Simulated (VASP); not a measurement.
# TaN (R-3m) in VASP: further runs

Runs on TaN. Level: PBEsol. Tasks: single point.

Everything below comes from runs of VASP 6.6.1. Logs are shortened: lines on timing, memory, paths and dates and some standing lists are left out, and cuts for length are marked.

## 1. The cell of the first run

Symmetry: R-3m, No. 166, trigonal system. Conventional cell: a = 2.832 Å, b = 2.832 Å, c = 8.320 Å, α = 90.00°, β = 90.00°, γ = 120.00°. Ta (site symmetry -3m) has 6 N at 2.14 Å and 6 Ta at 2.83 Å within 2.9 Å. N (site symmetry -3m) has 6 Ta at 2.14 Å and 6 N at 2.83 Å within 2.9 Å.

## 2. Single point, PBEsol (9.63 Å³/atom)

File INCAR:

```
SYSTEM = TaN
PREC = Accurate
ENCUT = 520
EDIFF = 1E-6
ISMEAR = 0
SIGMA = 0.15
LREAL = .FALSE.
LASPH = .TRUE.
NELM = 100
ALGO = Normal
ISIF = 2
LWAVE = .FALSE.
LCHARG = .FALSE.
GGA = PS
NBANDS = 15
```

File KPOINTS:

```
regular mesh
0
G
  20 20 20
  0 0 0
```

File POSCAR:

```
TaN
1.0
    0.2664306521      2.2686650117      2.2686650117
    2.2686650117      0.2664306521      2.2686650117
    2.2686650117      2.2686650117      0.2664306521
Ta N
1 1
Direct
    0.5000000000      0.5000000000      0.5000000000
    0.0000000000      0.0000000000      0.0000000000
```

Potentials or basis: VASP PAW PBE potentials, release 64 (Ta_pv, N).

Launch:

```console
$ cat potpaw_PBE.64/Ta_pv/POTCAR potpaw_PBE.64/N/POTCAR > POTCAR
$ mpirun -np 1 vasp_std > vasp.out
```

OUTCAR:

```text
SYSTEM = TaN
   PREC = Accurate
   ENCUT = 520
   EDIFF = 1E-6
   ISMEAR = 0
   LREAL = .FALSE.
   LASPH = .TRUE.
   NELM = 100
   ISIF = 2
   GGA = PS

 ion  position               nearest neighbor table
   1  0.500  0.500  0.500-   2 2.14   2 2.14   2 2.14   2 2.14   2 2.14   2 2.14
   2  0.000  0.000  0.000-   1 2.14   1 2.14   1 2.14   1 2.14   1 2.14   1 2.14

  LATTYP: Found a trigonal (rhomboedric) cell.
 ALAT       =     3.2194203147
 COS(alpha) =     0.6132106929

  Lattice vectors:

 A1 = (   0.2664306521,   2.2686650117,   2.2686650117)
 A2 = (   2.2686650117,   0.2664306521,   2.2686650117)
 A3 = (   2.2686650117,   2.2686650117,   0.2664306521)

Analysis of symmetry for initial positions (statically):
=====================================================================
 Subroutine PRICEL returns:
 Original cell was already a primitive cell.

 Routine SETGRP: Setting up the symmetry group for a
 trigonal (rhombohedral) supercell.

 Subroutine GETGRP returns: Found 12 space group operations
 (whereof 12 operations were pure point group operations)
 out of a pool of 12 trial point group operations.

The static configuration has the point symmetry D_3d.

Analysis of symmetry for dynamics (positions and initial velocities):
=====================================================================
 Subroutine PRICEL returns:
 Original cell was already a primitive cell.

 Routine SETGRP: Setting up the symmetry group for a
 trigonal (rhombohedral) supercell.

 Subroutine GETGRP returns: Found 12 space group operations
 (whereof 12 operations were pure point group operations)
 out of a pool of 12 trial point group operations.

The dynamic configuration has the point symmetry D_3d.

 Subroutine INISYM returns: Found 12 space group operations
 (whereof 12 operations are pure point group operations),
 and found     1 'primitive' translations

----------------------------------------------------------------------------------------

                                     Primitive cell

  volume of cell :      19.2580

  direct lattice vectors                    reciprocal lattice vectors
     0.266430652  2.268665012  2.268665012    -0.263571277  0.235870757  0.235870757
     2.268665012  0.266430652  2.268665012     0.235870757 -0.263571277  0.235870757
     2.268665012  2.268665012  0.266430652     0.235870757  0.235870757 -0.263571277

  length of vectors
     3.219420315  3.219420315  3.219420315     0.425135091  0.425135091  0.425135091

  position of ions in fractional coordinates (direct lattice)
     0.500000000  0.500000000  0.500000000
     0.000000000  0.000000000  0.000000000

  ion indices of the primitive-cell ions
   primitive index   ion index
                 1           1
                 2           2

----------------------------------------------------------------------------------------

 KPOINTS: regular mesh

Automatic generation of k-mesh.
 Grid dimensions read from file:
 generate k-points for:   20   20   20

 Generating k-lattice:

  Cartesian coordinates                     Fractional coordinates (reciprocal lattice)
    -0.013178564  0.011793538  0.011793538     0.050000000  0.000000000 -0.000000000
     0.011793538 -0.013178564  0.011793538     0.000000000  0.050000000 -0.000000000
     0.011793538  0.011793538 -0.013178564     0.000000000  0.000000000  0.050000000

  Length of vectors
     0.021256755  0.021256755  0.021256755

  Shift w.r.t. Gamma in fractional coordinates (k-lattice)
     0.000000000  0.000000000  0.000000000

 Subroutine IBZKPT returns following result:
 ===========================================

 Found    781 irreducible k-points:

 Following reciprocal coordinates:
            Coordinates               Weight
  0.000000  0.000000  0.000000      1.000000
  0.050000  0.000000  0.000000      6.000000
  0.100000  0.000000 -0.000000      6.000000
  0.150000  0.000000  0.000000      6.000000
  0.200000  0.000000 -0.000000      6.000000
  0.250000  0.000000 -0.000000      6.000000
[... 16 lines left out ...]
 -0.400000  0.050000  0.000000     12.000000
 -0.350000  0.050000  0.000000     12.000000
 [... further k-points ...]
   k-points           NKPTS =    781   k-points in BZ     NKDIM =    781   number of bands    NBANDS=     15
   number of dos      NEDOS =    301   number of ions     NIONS =      2
   total plane-waves  NPLWV =  13824
   dimension x,y,z NGX =    24 NGY =   24 NGZ =   24
   dimension x,y,z NGXF=    48 NGYF=   48 NGZF=   48
   ions per type =               1   1
   NGX,Y,Z   is equivalent  to a cutoff of  12.39, 12.39, 12.39 a.u.
   NGXF,Y,Z  is equivalent  to a cutoff of  24.79, 24.79, 24.79 a.u.
 SYSTEM =  TaN
   PREC   = accura    normal or accurate (medium, high low for compatibility)
   ISTART =      0    job   : 0-new  1-cont  2-samecut
   ICHARG =      2    charge: 1-file 2-atom 10-const
   ISPIN  =      1    spin polarized calculation?
   LNONCOLLINEAR =      F non collinear calculations
   LSORBIT =      F    spin-orbit coupling
   LASPH  =      T    aspherical Exc in radial PAW
   ENCUT  =  520.0 eV  38.22 Ry    6.18 a.u.   5.99  5.99  5.99*2*pi/ulx,y,z
   NELM   =    100;   NELMIN=  2; NELMDL= -5     # of ELM steps
   EDIFF  = 0.1E-05   stopping-criterion for ELM
   LREAL  =      F    real-space projection
   EDIFFG = 0.1E-04   stopping-criterion for IOM
   NSW    =      0    number of steps for IOM
   IBRION =     -1    ionic relax: 0-MD 1-quasi-New 2-CG
   NFREE  =      0    steps in history (QN), initial steepest desc. (CG)
   ISIF   =      2    stress and relaxation
   ISYM   =      2    0-nonsym 1-usesym 2-fastsym
   POTIM  = 0.5000    time-step for ionic-motion
   TEBEG  =    0.0;   TEEND  =   0.0 temperature during run
   PSTRESS=    0.0 pullay stress
   NELECT =      16.0000    total number of electrons
   NUPDOWN=      -1.0000    fix difference up-down
   EMIN   =  10.00;   EMAX   =-10.00  energy-range for DOS
   EFERMI =   0.00;   METHOD = LEGACY
   ISMEAR =     0;   SIGMA  =   0.15  broadening in eV -4-tet -1-fermi 0-gaus
   EFERMI_NEDOS =   21; number of points for ismear=-14 and -15
   IALGO  =     38    algorithm
   IMIX   =      4    mixing-type and parameters
     AMIX     =   0.40;   BMIX     =  1.00
     AMIX_MAG =   1.60;   BMIX_MAG =  1.00
  volume/ion in A,a.u.               =       9.63        64.98
  Fermi-wavevector in a.u.,A,eV,Ry     =   1.539021  2.908327 32.226547  2.368584
  Thomas-Fermi vector in A             =   2.645307
   LORBIT       =      0    0 simple, 1 ext, 2 COOP (PROOUT), +10 PAW based schemes
   GGA     = PS    functional components
   LHFCALC =     F    Hartree Fock is set to
   AEXX    =    0.0000 exact exchange contribution
   IVDW    =     0    specifies the selected vdW correction
   LEPSILON=     F    determine dielectric tensor
   LRPA    =     F    only Hartree local field effects (RPA)
 non-spin polarized calculation
 Gauss-broadening in eV      SIGMA  =   0.15
  energy-cutoff  :      520.00
  volume of cell :       19.26
 maximum number of plane-waves:       534
   NGX = 11   NGY = 11   NGZ = 11

 number of electron      16.0000001 magnetization

 Free energy of the ion-electron system (eV)
  ---------------------------------------------------
  ext. energy  EPLUGINS =         0.00000000
  ---------------------------------------------------
  free energy    TOTEN  =       -22.84735099 eV

  energy without entropy =      -22.83847441  energy(sigma->0) =      -22.84291270

 E-fermi :   9.9961     XC(G=0): -14.1432

 val. band max:        9.9926464919   @ k =   0.3500   0.3500   0.3000
 cond. band min:      10.0037999236   @ k =   0.2500   0.1500   0.0000
 fundamental gap:      0.0111534317
 Fermi energy:         9.9961124884

 k-point     1 :       0.0000    0.0000    0.0000
  band No.  band energies     occupation
      1     -25.3560      2.00000
      2     -24.8215      2.00000
      3     -24.8215      2.00000
      4      -9.0389      2.00000
      5       5.8467      2.00000
      6       5.8860      2.00000
      7       7.1537      2.00000
      8       7.1537      2.00000
      9       8.7358      2.00000
     10       8.7358      2.00000
     11      11.2129      0.00000
     12      11.2129      0.00000
     13      13.7683      0.00000
     14      20.3455      0.00000
     15      23.0518      0.00000

 k-point     2 :       0.0500    0.0000    0.0000
  band No.  band energies     occupation
      1     -25.3558      2.00000
      2     -24.8643      2.00000
      3     -24.8286      2.00000
      4      -8.9602      2.00000
      5       5.4709      2.00000
      6       6.0878      2.00000
      7       6.8559      2.00000
      8       6.9264      2.00000
      9       8.8221      2.00000
     10       8.8356      2.00000
     11      11.4887      0.00000
     12      11.5052      0.00000
     13      13.9745      0.00000
     14      20.6257      0.00000
     15      23.0517      0.00000

 k-point     3 :       0.1000    0.0000   -0.0000
  band No.  band energies     occupation
      1     -25.3560      2.00000
      2     -24.9854      2.00000
      3     -24.8490      2.00000
      4      -8.7309      2.00000
      5       4.8505      2.00000
      6       5.8577      2.00000
      7       6.3890      2.00000
      8       6.6228      2.00000
      9       8.9549      2.00000
     10       9.1321      2.00000
     11      12.2035      0.00000
     12      12.2343      0.00000
     13      14.5271      0.00000
     14      21.4103      0.00000
     15      23.0514      0.00000
[... 343 lines left out ...]
 k-point    23 :      -0.4000    0.0500    0.0000
  band No.  band energies     occupation
      1     -26.3099      2.00000
      2     -25.2946      2.00000
      3     -25.1123      2.00000
      4      -5.5589      2.00000
      5      -0.0840      2.00000
      6       1.3562      2.00000
      7       3.3344      2.00000
      8       9.3328      2.00000
      9      12.7626      0.00000
     10      14.6358      0.00000
     11      16.4301      0.00000
     12      17.9446      0.00000
     13      19.0864      0.00000
     14      22.5563      0.00000
     15      23.0270      0.00000

 k-point    24 :      -0.3500    0.0500    0.0000
  band No.  band energies     occupation
      1     -26.1801      2.00000
      2     -25.2951      2.00000
      3     -25.0862      2.00000
      4      -6.0215      2.00000
      5       0.5403      2.00000
      6       1.6331      2.00000
      7       3.5931      2.00000
      8       9.0399      2.00000
      9      11.6186      0.00000
     10      13.8371      0.00000
     11      16.6117      0.00000
     12      17.4490      0.00000
     13      18.4448      0.00000
     14      22.9916      0.00000
     15      23.4140      0.00000

 [... further k-points ...]

------------------------ aborting loop because EDIFF is reached ----------------------------------------

  FORCE on cell =-STRESS in cart. coord.  units (eV):
  Direction    XX          YY          ZZ          XY          YZ          ZX
  --------------------------------------------------------------------------------------
  -------------------------------------------------------------------------------------
  Total        4.6642860      4.6642860      4.6642860     -0.8888467     -0.8888467     -0.8888467
  in kB      388.0472132    388.0472132    388.0472132    -73.9479691    -73.9479691    -73.9479691
  external PRESSURE =     388.0472132 kB  Pullay stress =       0.0000000 kB

 VOLUME and BASIS-vectors are now :
 -----------------------------------------------------------------------------
  energy-cutoff  :      520.00
  volume of cell :       19.26
      direct lattice vectors                 reciprocal lattice vectors
     0.266430652  2.268665012  2.268665012    -0.263571277  0.235870757  0.235870757
     2.268665012  0.266430652  2.268665012     0.235870757 -0.263571277  0.235870757
     2.268665012  2.268665012  0.266430652     0.235870757  0.235870757 -0.263571277

 POSITION                                       TOTAL-FORCE (eV/Angst)
 -----------------------------------------------------------------------------------
      2.40188      2.40188      2.40188         0.000000     -0.000000     -0.000000
      0.00000      0.00000      0.00000        -0.000000      0.000000      0.000000
 -----------------------------------------------------------------------------------
    total drift:                                0.000000     -0.000000      0.000000

  FREE ENERGIE OF THE ION-ELECTRON SYSTEM (eV)
  ---------------------------------------------------
  free  energy   TOTEN  =       -22.8473509899 eV

  energy  without entropy=      -22.8384744133  energy(sigma->0) =      -22.84291270
```

Run time: 67 s. Hardware: 1 thread of Intel Xeon 6975P-C (Granite Rapids), shared host; peak memory 0.33 GiB.

What came out:

| Quantity | Value |
| --- | --- |
| Free energy | -22.8474 eV |
| Pressure | 38.8 GPa |
| Band gap on the k mesh | zero (bands 8 and 9 overlap by 2.56 eV) |

Caveat: the cell stands under pressure; the PAW data sets were made with another functional, which shifts forces and pressure a little; spin-orbit coupling is left out, which moves the levels of the heavy elements.

## 3. Single point, PBEsol (9.63 Å³/atom)

File INCAR:

```
ALGO = Normal ; EDIFF = 1E-6
ENCUT = 520 ; GGA = PS
ISIF = 2 ; ISMEAR = 0
LASPH = True ; LCHARG = False
LREAL = False ; LWAVE = False
NBANDS = 15 ; NELM = 60
PREC = Accurate ; SIGMA = 0.15
```

File KPOINTS:

```
k-points
0
Gamma
  20 20 20
```

File POSCAR:

```
TaN
1.0
   -0.1688054583      2.0464892700      2.0464892700
    2.0464892700     -0.1688054583      2.0464892700
    2.0464892700      2.0464892700     -0.1688054583
Ta N
1 1
Direct
    0.5000000000      0.5000000000      0.5000000000
    0.0000000000      0.0000000000      0.0000000000
```

Potentials or basis: VASP PAW PBE potentials, release 64 (Ta_pv, N).

Launch:

```console
$ cat potpaw_PBE.64/Ta_pv/POTCAR potpaw_PBE.64/N/POTCAR > POTCAR
$ mpirun -np 1 vasp_std > vasp.out
```

Wall time 68 s (1 thread of Intel Xeon 6975P-C (Granite Rapids), shared host); peak memory 0.33 GiB.

Results (log left out):

| Item | Value |
| --- | --- |
| Free energy | -22.9209 eV |
| Pressure | 37.8 GPa |
| Band gap on the k mesh | zero (bands 8 and 9 overlap by 6.06 eV) |

Stress tensor (GPa, compression positive):
```
37.85  7.63  7.63
 7.63 37.85  7.63
 7.63  7.63 37.85
```

Levels at points of the mesh, in eV from the Fermi level:
```csv
k point,band 4,band 5,band 6,band 7,band 8,band 9,band 10,band 11,band 12,band 13
"(0.00, 0.00, 0.00)",-19.48,-4.05,-4.05,-3.43,-3.13,-3.13,-1.06,0.41,0.41,3.10
"(0.50, 0.00, 0.00)",-15.83,-11.10,-8.44,-7.12,0.94,1.09,4.37,4.59,8.13,8.71
"(0.50, 0.50, 0.00)",-18.12,-6.70,-6.08,-5.00,-4.24,2.26,3.58,4.69,5.59,8.73
"(0.50, 0.50, 0.50)",-15.48,-11.02,-8.92,-8.92,2.93,3.27,3.27,4.04,9.35,9.35
```

Caveat: the cell stands under pressure; the PAW data sets were made with another functional, which shifts forces and pressure a little; spin-orbit coupling is left out, which moves the levels of the heavy elements.

## 4. Single point, PBEsol (10.75 Å³/atom)

This run uses another cell than the first one, of 10.75 Å³/atom.

File INCAR:

```
PREC = Accurate
ENCUT = 520
EDIFF = 1E-6
ISMEAR = 0
SIGMA = 0.15
LREAL = False
LASPH = True
NELM = 60
ALGO = Normal
ISIF = 2
LWAVE = False
LCHARG = True
GGA = PS
LELF = True
LVHAR = True
NBANDS = 15
```

File KPOINTS:

```
regular mesh
0
Gamma
  20 20 20
```

File POSCAR:

```
TaN
1.0
   -0.1750955203      2.1227459539      2.1227459539
    2.1227459539     -0.1750955203      2.1227459539
    2.1227459539      2.1227459539     -0.1750955203
Ta N
1 1
Direct
    0.5000000000      0.5000000000      0.5000000000
    0.0000000000      0.0000000000      0.0000000000
```

Potentials or basis: VASP PAW PBE potentials, release 64 (Ta_pv, N).

Launch:

```console
$ cat potpaw_PBE.64/Ta_pv/POTCAR potpaw_PBE.64/N/POTCAR > POTCAR
$ mpirun -np 1 vasp_std > vasp.out
```

OUTCAR:

```text
PREC = Accurate
   ENCUT = 520
   EDIFF = 1E-6
   ISMEAR = 0
   LREAL = False
   LASPH = True
   NELM = 60
   ISIF = 2
   GGA = PS

 ion  position               nearest neighbor table
   1  0.500  0.500  0.500-   2 2.21   2 2.21   2 2.21   2 2.21   2 2.21   2 2.21
   2  0.000  0.000  0.000-   1 2.21   1 2.21   1 2.21   1 2.21   1 2.21   1 2.21

  LATTYP: Found a trigonal (rhomboedric) cell.
 ALAT       =     3.0071180906
 COS(alpha) =     0.4160990780

  Lattice vectors:

[... 619 lines left out ...]
------------------------ aborting loop because EDIFF is reached ----------------------------------------

  FORCE on cell =-STRESS in cart. coord.  units (eV):
  Direction    XX          YY          ZZ          XY          YZ          ZX
  --------------------------------------------------------------------------------------
  -------------------------------------------------------------------------------------
  Total       -0.9729765     -0.9729765     -0.9729765      0.8863953      0.8863953      0.8863953
  in kB      -72.5330796    -72.5330796    -72.5330796     66.0786554     66.0786554     66.0786554
  external PRESSURE =     -72.5330796 kB  Pullay stress =       0.0000000 kB

 VOLUME and BASIS-vectors are now :
 -----------------------------------------------------------------------------
  energy-cutoff  :      520.00
  volume of cell :       21.49
      direct lattice vectors                 reciprocal lattice vectors
    -0.175095520  2.122745954  2.122745954    -0.208235248  0.226955783  0.226955783
     2.122745954 -0.175095520  2.122745954     0.226955783 -0.208235248  0.226955783
     2.122745954  2.122745954 -0.175095520     0.226955783  0.226955783 -0.208235248

 POSITION                                       TOTAL-FORCE (eV/Angst)
 -----------------------------------------------------------------------------------
      2.03520      2.03520      2.03520         0.000000     -0.000000      0.000000
      0.00000      0.00000      0.00000        -0.000000      0.000000     -0.000000
 -----------------------------------------------------------------------------------
    total drift:                                0.000000     -0.000000     -0.000000

  FREE ENERGIE OF THE ION-ELECTRON SYSTEM (eV)
  ---------------------------------------------------
  free  energy   TOTEN  =       -23.1062486251 eV

  energy  without entropy=      -23.0976777688  energy(sigma->0) =      -23.10196320
```

stdout:

```text
POSCAR found type information on POSCAR TaN
 POSCAR found :  2 types and       2 ions
 scaLAPACK will be used
 -----------------------------------------------------------------------------
|                                                                             |
|                                                                             |
|     You enforced a specific xc type in the INCAR file but a different       |
|     I HOPE YOU KNOW WHAT YOU ARE DOING!                                     |
|                                                                             |
 -----------------------------------------------------------------------------

 LDA part: xc-table for (Slater+PW92), standard interpolation
 POSCAR, INCAR and KPOINTS ok, starting setup
 FFT: planning ... GRIDC
 FFT: planning ... GRID_SOFT
 FFT: planning ... GRID
 WAVECAR not read
 entering main loop
```

Wall time 83 s (1 thread of Intel Xeon Platinum 8559C (Emerald Rapids), shared host); peak memory 0.35 GiB.

Results:

* Free energy: -23.1062 eV
* Pressure: -7.3 GPa
* Band gap on the k mesh: zero (bands 8 and 9 overlap by 5.21 eV)

Levels at points of the mesh, in eV from the Fermi level:
```csv
k point,band 5,band 6,band 7,band 8,band 9,band 10,band 11,band 12
"(0.00, 0.00, 0.00)",-3.74,-3.74,-3.14,-2.71,-2.71,-1.01,0.36,0.36
"(0.50, 0.00, 0.00)",-10.19,-7.58,-6.40,0.77,0.91,3.72,4.18,7.00
"(0.50, 0.50, 0.00)",-6.49,-5.29,-4.76,-4.01,1.92,2.98,3.97,4.43
"(0.50, 0.50, 0.50)",-10.01,-8.01,-8.01,2.51,2.79,2.79,3.61,8.04
```

Caveat: the cell stands under tension; the PAW data sets were made with another functional, which shifts forces and pressure a little; spin-orbit coupling is left out, which moves the levels of the heavy elements.

(Continued in part 2 of 2.)
